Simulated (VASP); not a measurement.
Input of a VASP 6.6.1 run:

INCAR

```
PREC = Accurate
ENCUT = 520
EDIFF = 1E-8
ISMEAR = 0
SIGMA = 0.01
LREAL = False
LASPH = True
NELM = 100
ALGO = Normal
ISIF = 2
LWAVE = False
LCHARG = True
GGA = PS
IBRION = 8
NSW = 1
LEPSILON = True
```

Contents of KPOINTS:

```
Automatic mesh
0
Gamma
  9 9 4
```

The input POSCAR:

```
Al2O3
1.0
    2.8696049796      0.0000000000      0.0000000000
   -1.4348024898      2.4851508112      0.0000000000
    0.0000000000      0.0000000000      6.9862929819
Al O
2 3
Direct
    0.3333333333      0.6666666667      0.1949420496
    0.6666666667      0.3333333333      0.8050579504
    0.0000000000      0.0000000000      0.0000000000
    0.3333333333      0.6666666667      0.7079645358
    0.6666666667      0.3333333333      0.2920354642
```

Potentials or basis: VASP PAW PBE potentials, release 64 (Al, O).

Run with:

```bash
$ cat potpaw_PBE.64/Al/POTCAR potpaw_PBE.64/O/POTCAR > POTCAR
$ mpirun -np 1 vasp_std > vasp.out
```

(1) What does it give for the electronic dielectric tensor (diagonal)?

(2) Estimate the Born charges (mean of the diagonal).

(3) Estimate the highest phonon frequency at Γ, LO-TO splitting left out.

Answers

(1) 3.17, 3.17, 2.74.

(2) Al +2.74; O -2.09, -1.70 (each value once) e.

(3) 716 cm⁻¹.

Cost: the PBEsol phonon run behind this took 6.9 min (wall time) on one MPI rank of Intel Xeon 6975P-C (Granite Rapids). The host was shared, so the time is rough.
